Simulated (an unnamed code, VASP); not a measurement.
# Si2W in VASP and in the unnamed code

```
Si W
1.0
    -1.72498    1.72498    3.72233
     1.72498   -1.72498    3.72233
     1.72498    1.72498   -3.72233
Si W
2 1
Direct
  0.33457 0.33457 0.00000
  0.66543 0.66543 0.00000
  0.00000 0.00000 0.00000
```

Alike in both runs: task single point; functional PBE; k mesh 18 × 18 × 18; occupations gaussian, width 0.15 eV; no spin polarisation.

|  | VASP | unnamed code |
| --- | --- | --- |
| version | VASP 6.6.1 | unnamed code |
| potentials or method | VASP PAW PBE potentials, release 64 (Si, W_sv) | scalar-relativistic, plane waves, PAW |
| plane-wave cutoff (eV) | 520 | 420 |
| valence electrons in the cell | 22 | 22 |

VASP gave:

```
gap on the k mesh at the Fermi level (eV)                     : none
pressure (GPa)                                                : -8.9
traceless stress, the component that is largest in VASP (GPa) : 29.92
rms of the force components (eV/Å)                            : 0.106
```

Task: What did the unnamed code give for the same quantities?

Result: gap on the k mesh at the Fermi level (eV): none; pressure (GPa): -8.9; traceless stress, the component that is largest in VASP (GPa): 29.94; rms of the force components (eV/Å): 0.104.

Atom by atom the forces differ by 0.002 eV/Å (rms over components). A gap of «none» marks a metal or a gap that the smearing closes.

Neither program's run includes spin-orbit coupling.

Time and hardware:

|  | VASP | unnamed code |
| --- | --- | --- |
| wall time | not given | 17 s |
| run on | 1 core | 2 threads |
| processor | Intel Xeon Platinum 8488C (Sapphire Rapids) | Arm Neoverse N1 |
| launch command | `mpirun -np 1 vasp_std > vasp.out` | `dft run input.yaml --threads 2 --pin off --max-ram 4096MiB --backend cpu --events-out ev --progress --plain --runs-dir out` |

Each run was timed once on a shared host, so it is rough. A run may also have computed things that aren't shown. The unnamed code was a development build. These times show the scale of the cost.
